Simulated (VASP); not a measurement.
Write the native input for VASP 6.6.1 that does the following.

```yaml
Task: single point
Functional: LDA
Potentials_or_basis: VASP PAW LDA potentials, release 64 (Mg, O)
Cutoff: 520 eV
k_mesh: 9 × 9 × 1
Occupations: gaussian, width 0.02 eV
Spin: no spin polarisation
Dipole_correction: yes
Further_INCAR_settings: ALGO = Normal; EDIFF = 1e-06; NBANDS = 11; NELMDL = -8
```

The structure of MgO lies in POSCAR:

```
MgO
1.0
    3.1240000000      0.0000000000      0.0000000000
   -1.5620000000      2.7054633614      0.0000000000
    0.0000000000      0.0000000000     28.0000000000
Mg O
1 1
Direct
    0.3333333333      0.6666666667      0.5051071429
    0.6666666667      0.3333333333      0.4948928571
```

One way to write it, as run:

INCAR

```
SYSTEM = MgO
  PREC = Accurate
  ENCUT = 520
  EDIFF = 1E-6
  ISMEAR = 0
  SIGMA = 0.02
  LREAL = .False.
  LASPH = .True.
  NELM = 120
  ALGO = Normal
  ISIF = 2
  LWAVE = .False.
  LCHARG = .False.
  LDIPOL = .True.
  IDIPOL = 3
  DIPOL = 0.5 0.5 0.500
  GGA = CA
  NBANDS = 11
  GGA_COMPAT = .False.
  NELMDL = -8
```

KPOINTS

```
regular mesh
0
Gamma
  9 9 1
  0 0 0
```

Potentials or basis: VASP PAW LDA potentials, release 64 (Mg, O).

Command:

```bash
$ cat potpaw_LDA.64/Mg/POTCAR potpaw_LDA.64/O/POTCAR > POTCAR
$ mpirun -np 1 vasp_std > vasp.out
```

It gave:

```
Largest force          : 1.213 eV/Å
Band gap on the k mesh : 2.85 eV (least direct gap 2.93 eV)
```

Run time: 65 s on 1 thread of Intel Xeon 8481C (shared host), peak memory 0.26 GiB.
